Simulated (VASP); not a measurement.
# SiO2 (P4_2/mnm) in VASP: single point with PBE+D3(BJ)

Aim: the single point of SiO2 with PBE+D3(BJ).

All numbers are computed with VASP 6.6.1; they aren't measurements. Logs are shortened: lines on timing, memory, paths and dates and some standing lists are left out, and cuts for length are marked.

**1. The cell of the first run**

It takes space group P4_2/mnm (No. 136, tetragonal). Conventional cell: a = 4.204 Å, b = 4.204 Å, c = 2.682 Å, α = 90.00°, β = 90.00°, γ = 90.00°. Within 2.3 Å of Si (site symmetry mmm) lie 6 O at 1.77 to 1.82 Å. O (site symmetry m2m) has 3 Si at 1.77 to 1.82 Å and 1 O at 2.31 Å within 2.4 Å.

**2. Single point, PBE+D3(BJ)**

Input file INCAR:

```
SYSTEM = SiO2
ALGO = Normal
EDIFF = 1E-6
ENCUT = 600
GGA = PE
GGA_COMPAT = .FALSE.
ISIF = 2
ISMEAR = 0
IVDW = 12
LASPH = .TRUE.
LCHARG = .FALSE.
LREAL = .FALSE.
LWAVE = .FALSE.
NBANDS = 25
NELM = 120
PREC = Accurate
SIGMA = 0.02
```

Input file KPOINTS:

```
k-points
0
G
  6 6 8
  0 0 0
```

Input file POSCAR:

```
SiO2
1.0
    4.2041374200      0.0000000000      0.0000000000
    0.0000000000      4.2041374200      0.0000000000
    0.0000000000      0.0000000000      2.6817999007
Si O
2 4
Direct
    0.0000000000      0.0000000000      0.0000000000
    0.5000000000      0.5000000000      0.5000000000
    0.3061399300      0.3061399300      0.0000000000
    0.6938600700      0.6938600700      0.0000000000
    0.1938600700      0.8061399300      0.5000000000
    0.8061399300      0.1938600700      0.5000000000
```

Potentials or basis: VASP PAW PBE potentials, release 64 (Si, O).

The run is started by

```sh
$ cat potpaw_PBE.64/Si/POTCAR potpaw_PBE.64/O/POTCAR > POTCAR
$ mpirun -np 1 vasp_std > vasp.out
```

OUTCAR:

```text
SYSTEM = SiO2
   EDIFF = 1E-6
   ENCUT = 600
   GGA = PE
   ISIF = 2
   ISMEAR = 0
   IVDW = 12
   LASPH = .TRUE.
   LREAL = .FALSE.
   NELM = 120
   PREC = Accurate
 IVDW          = 12

 ion  position               nearest neighbor table
   1  0.000  0.000  0.000-   5 1.77   6 1.77   5 1.77   6 1.77   3 1.82   4 1.82
   2  0.500  0.500  0.500-   3 1.77   4 1.77   3 1.77   4 1.77   5 1.82   6 1.82
   3  0.306  0.306  0.000-   2 1.77   2 1.77   1 1.82
   4  0.694  0.694  0.000-   2 1.77   2 1.77   1 1.82
   5  0.194  0.806  0.500-   1 1.77   1 1.77   2 1.82
   6  0.806  0.194  0.500-   1 1.77   1 1.77   2 1.82

  LATTYP: Found a simple tetragonal cell.
 ALAT       =     4.2041374200
 C/A-ratio  =     0.6378953951

  Lattice vectors:

 A1 = (   4.2041374200,   0.0000000000,   0.0000000000)
 A2 = (   0.0000000000,   4.2041374200,   0.0000000000)
 A3 = (   0.0000000000,   0.0000000000,   2.6817999007)

Analysis of symmetry for initial positions (statically):
=====================================================================
 Subroutine PRICEL returns:
 Original cell was already a primitive cell.

 Routine SETGRP: Setting up the symmetry group for a
 simple tetragonal supercell.

 Subroutine GETGRP returns: Found 16 space group operations
 (whereof  8 operations were pure point group operations)
 out of a pool of 16 trial point group operations.

The static configuration has the point symmetry D_2h.
 The point group associated with its full space group is D_4h.

Analysis of symmetry for dynamics (positions and initial velocities):
=====================================================================
 Subroutine PRICEL returns:
 Original cell was already a primitive cell.

 Routine SETGRP: Setting up the symmetry group for a
 simple tetragonal supercell.

 Subroutine GETGRP returns: Found 16 space group operations
 (whereof  8 operations were pure point group operations)
 out of a pool of 16 trial point group operations.

The dynamic configuration has the point symmetry D_2h.
 The point group associated with its full space group is D_4h.

 Subroutine INISYM returns: Found 16 space group operations
 (whereof  8 operations are pure point group operations),
 and found     1 'primitive' translations

----------------------------------------------------------------------------------------

                                     Primitive cell

  volume of cell :      47.4002

  direct lattice vectors                    reciprocal lattice vectors
     4.204137420  0.000000000  0.000000000     0.237860921  0.000000000  0.000000000
     0.000000000  4.204137420  0.000000000     0.000000000  0.237860921  0.000000000
     0.000000000  0.000000000  2.681799901     0.000000000  0.000000000  0.372883898

  length of vectors
     4.204137420  4.204137420  2.681799901     0.237860921  0.237860921  0.372883898

  position of ions in fractional coordinates (direct lattice)
     0.000000000  0.000000000  0.000000000
     0.500000000  0.500000000  0.500000000
     0.306139930  0.306139930  0.000000000
     0.693860070  0.693860070  0.000000000
     0.193860070  0.806139930  0.500000000
     0.806139930  0.193860070  0.500000000

  ion indices of the primitive-cell ions
   primitive index   ion index
                 1           1
                 2           2
                 3           3
                 4           4
                 5           5
                 6           6

----------------------------------------------------------------------------------------

 KPOINTS: k-points

Automatic generation of k-mesh.
 Grid dimensions read from file:
 generate k-points for:    6    6    8

 Generating k-lattice:

  Cartesian coordinates                     Fractional coordinates (reciprocal lattice)
     0.039643487  0.000000000  0.000000000     0.166666667  0.000000000  0.000000000
     0.000000000  0.039643487  0.000000000     0.000000000  0.166666667  0.000000000
     0.000000000  0.000000000  0.046610487     0.000000000  0.000000000  0.125000000

  Length of vectors
     0.039643487  0.039643487  0.046610487

  Shift w.r.t. Gamma in fractional coordinates (k-lattice)
     0.000000000  0.000000000  0.000000000

 Subroutine IBZKPT returns following result:
 ===========================================

 Found     50 irreducible k-points:

 Following reciprocal coordinates:
            Coordinates               Weight
  0.000000  0.000000  0.000000      1.000000
  0.166667  0.000000  0.000000      4.000000
  0.333333  0.000000  0.000000      4.000000
  0.500000  0.000000  0.000000      2.000000
  0.166667  0.166667  0.000000      4.000000
  0.333333  0.166667  0.000000      8.000000
[... 16 lines left out ...]
  0.333333  0.000000  0.250000      8.000000
  0.500000  0.000000  0.250000      4.000000
 [... further k-points ...]
   k-points           NKPTS =     50   k-points in BZ     NKDIM =     50   number of bands    NBANDS=     25
   number of dos      NEDOS =    301   number of ions     NIONS =      6
   total plane-waves  NPLWV =  31104
   dimension x,y,z NGX =    36 NGY =   36 NGZ =   24
   dimension x,y,z NGXF=    72 NGYF=   72 NGZF=   48
   ions per type =               2   4
   NGX,Y,Z   is equivalent  to a cutoff of  14.24, 14.24, 14.88 a.u.
   NGXF,Y,Z  is equivalent  to a cutoff of  28.47, 28.47, 29.76 a.u.
 SYSTEM =  SiO2
   PREC   = accura    normal or accurate (medium, high low for compatibility)
   ISTART =      0    job   : 0-new  1-cont  2-samecut
   ICHARG =      2    charge: 1-file 2-atom 10-const
   ISPIN  =      1    spin polarized calculation?
   LNONCOLLINEAR =      F non collinear calculations
   LSORBIT =      F    spin-orbit coupling
   LASPH  =      T    aspherical Exc in radial PAW
   ENCUT  =  600.0 eV  44.10 Ry    6.64 a.u.   8.40  8.40  5.36*2*pi/ulx,y,z
   NELM   =    120;   NELMIN=  2; NELMDL= -5     # of ELM steps
   EDIFF  = 0.1E-05   stopping-criterion for ELM
   LREAL  =      F    real-space projection
   EDIFFG = 0.1E-04   stopping-criterion for IOM
   NSW    =      0    number of steps for IOM
   IBRION =     -1    ionic relax: 0-MD 1-quasi-New 2-CG
   NFREE  =      0    steps in history (QN), initial steepest desc. (CG)
   ISIF   =      2    stress and relaxation
   ISYM   =      2    0-nonsym 1-usesym 2-fastsym
   POTIM  = 0.5000    time-step for ionic-motion
   TEBEG  =    0.0;   TEEND  =   0.0 temperature during run
   PSTRESS=    0.0 pullay stress
   NELECT =      32.0000    total number of electrons
   NUPDOWN=      -1.0000    fix difference up-down
   EMIN   =  10.00;   EMAX   =-10.00  energy-range for DOS
   EFERMI =   0.00;   METHOD = LEGACY
   ISMEAR =     0;   SIGMA  =   0.02  broadening in eV -4-tet -1-fermi 0-gaus
   EFERMI_NEDOS =   21; number of points for ismear=-14 and -15
   IALGO  =     38    algorithm
   IMIX   =      4    mixing-type and parameters
     AMIX     =   0.40;   BMIX     =  1.00
     AMIX_MAG =   1.60;   BMIX_MAG =  1.00
  volume/ion in A,a.u.               =       7.90        53.31
  Fermi-wavevector in a.u.,A,eV,Ry     =   1.436144  2.713919 28.062161  2.062511
  Thomas-Fermi vector in A             =   2.555365
   LORBIT       =      0    0 simple, 1 ext, 2 COOP (PROOUT), +10 PAW based schemes
   GGA     = PE    functional components
   LHFCALC =     F    Hartree Fock is set to
   AEXX    =    0.0000 exact exchange contribution
   IVDW    =    12    specifies the selected vdW correction
   LEPSILON=     F    determine dielectric tensor
   LRPA    =     F    only Hartree local field effects (RPA)
 non-spin polarized calculation
 Gauss-broadening in eV      SIGMA  =   0.02
  energy-cutoff  :      600.00
  volume of cell :       47.40
 maximum number of plane-waves:      1596
 NGX is ok and might be reduce to    36
   NGX = 17   NGY = 17   NGZ = 11

 number of electron      32.0000004 magnetization

 Free energy of the ion-electron system (eV)
  ---------------------------------------------------
  ext. energy  EPLUGINS =         0.00000000
  ---------------------------------------------------
  free energy    TOTEN  =       -46.31622910 eV

  energy without entropy =      -46.31622910  energy(sigma->0) =      -46.31622910

 E-fermi :   8.0875     XC(G=0): -12.1785

 val. band max:        7.9948519254   @ k =   0.0000   0.0000   0.0000
 cond. band min:      13.2912293082   @ k =   0.0000   0.0000   0.0000
 fundamental gap:      5.2963773828
 Fermi energy:         8.0874834013

 k-point     1 :       0.0000    0.0000    0.0000
  band No.  band energies     occupation
      1     -14.4019      2.00000
      2     -10.8580      2.00000
      3     -10.8580      2.00000
      4     -10.6378      2.00000
      5      -2.7785      2.00000
      6       1.6539      2.00000
[... 17 lines left out ...]
     24      22.0170      0.00000
     25      23.5789      0.00000

 k-point     2 :       0.1667    0.0000    0.0000
  band No.  band energies     occupation
      1     -14.2597      2.00000
      2     -11.5040      2.00000
      3     -10.7868      2.00000
      4     -10.2912      2.00000
      5      -2.5793      2.00000
      6       0.9173      2.00000
[... 17 lines left out ...]
     24      21.4751      0.00000
     25      23.4450      0.00000

 k-point     3 :       0.3333    0.0000    0.0000
  band No.  band energies     occupation
      1     -13.8439      2.00000
      2     -12.3701      2.00000
      3     -10.5961      2.00000
      4     -10.2029      2.00000
      5      -2.0318      2.00000
      6      -0.1994      2.00000
[... 552 lines left out ...]
 k-point    23 :       0.3333    0.0000    0.2500
  band No.  band energies     occupation
      1     -13.1098      2.00000
      2     -11.8314      2.00000
      3     -10.3377      2.00000
      4     -10.1581      2.00000
      5      -1.5587      2.00000
      6       0.2663      2.00000
[... 17 lines left out ...]
     24      20.7892      0.00000
     25      21.7130      0.00000

 k-point    24 :       0.5000    0.0000    0.2500
  band No.  band energies     occupation
      1     -12.5319      2.00000
      2     -12.5319      2.00000
      3     -10.2154      2.00000
      4     -10.2154      2.00000
      5      -0.6293      2.00000
      6      -0.6293      2.00000
[... 17 lines left out ...]
     24      20.8474      0.00000
     25      21.6409      0.00000

 [... further k-points ...]

------------------------ aborting loop because EDIFF is reached ----------------------------------------

 Edisp (eV)   -1.41631

 E8    (eV) :    -0.4870

  FORCE on cell =-STRESS in cart. coord.  units (eV):
  Direction    XX          YY          ZZ          XY          YZ          ZX
  --------------------------------------------------------------------------------------
  -------------------------------------------------------------------------------------
  Total      -0.10689    -0.10689     0.09456     0.00000     0.00000     0.00000
  in kB      -3.61284    -3.61284     3.19608     0.00000     0.00000     0.00000
  external pressure =       -1.34 kB  Pullay stress =        0.00 kB

 VOLUME and BASIS-vectors are now :
 -----------------------------------------------------------------------------
  energy-cutoff  :      600.00
  volume of cell :       47.40
      direct lattice vectors                 reciprocal lattice vectors
     4.204137420  0.000000000  0.000000000     0.237860921  0.000000000  0.000000000
     0.000000000  4.204137420  0.000000000     0.000000000  0.237860921  0.000000000
     0.000000000  0.000000000  2.681799901     0.000000000  0.000000000  0.372883898

 POSITION                                       TOTAL-FORCE (eV/Angst)
 -----------------------------------------------------------------------------------
      0.00000      0.00000      0.00000         0.000000      0.000000      0.000000
      2.10207      2.10207      1.34090         0.000000      0.000000      0.000000
      1.28705      1.28705      0.00000        -0.012143     -0.012143      0.000000
      2.91708      2.91708      0.00000         0.012143      0.012143      0.000000
      0.81501      3.38912      1.34090         0.012143     -0.012143      0.000000
      3.38912      0.81501      1.34090        -0.012143      0.012143      0.000000
 -----------------------------------------------------------------------------------
    total drift:                                0.000000     -0.000000      0.000000

  FREE ENERGIE OF THE ION-ELECTRON SYSTEM (eV)
  ---------------------------------------------------
  free  energy   TOTEN  =       -47.7325359483 eV

  energy  without entropy=      -47.7325359483  energy(sigma->0) =      -47.73253595
```

Run time: 32 s. Hardware: 1 thread of Intel Xeon 8481C, shared host; peak memory 0.22 GiB.

What came out:

| Property | Result |
| --- | --- |
| Free energy | -47.7325 eV |
| Pressure | -0.1 GPa |
| Largest force | 0.017 eV/Å |
| Band gap on the k mesh | 5.30 eV |
| Dispersion energy per atom | -0.236 eV |

Forces on the atoms (eV/Å):
```
Si   0.000  0.000  0.000
Si   0.000  0.000  0.000
O   -0.012 -0.012  0.000
O    0.012  0.012  0.000
O    0.012 -0.012  0.000
O   -0.012  0.012  0.000
```

Stress tensor (GPa, compression positive):
```
-0.36  0.00  0.00
 0.00 -0.36  0.00
 0.00  0.00  0.32
```

Levels at points of the mesh, in eV from the valence-band top:
| k point | band 13 | band 14 | band 15 | band 16 | band 17 | band 18 | band 19 | band 20 |
| --- | --- | --- | --- | --- | --- | --- | --- | --- |
| (0.00, 0.00, 0.00) | -2.50 | -0.87 | -0.87 | 0.00 | 5.30 | 6.64 | 8.37 | 8.37 |
| (0.50, 0.00, 0.00) | -2.66 | -2.66 | -1.05 | -1.05 | 7.51 | 7.51 | 8.96 | 8.96 |
| (0.50, 0.50, 0.00) | -2.62 | -2.62 | -2.22 | -2.22 | 7.21 | 7.21 | 9.91 | 9.91 |
| (0.00, 0.00, 0.50) | -2.98 | -2.98 | -2.62 | -2.62 | 8.86 | 8.86 | 12.48 | 12.48 |
| (0.50, 0.00, 0.50) | -2.24 | -2.24 | -1.71 | -1.71 | 8.60 | 8.60 | 9.66 | 9.66 |
| (0.50, 0.50, 0.50) | -1.74 | -1.74 | -1.52 | -1.52 | 6.97 | 6.97 | 10.88 | 10.88 |

A k mesh can miss the band edges.
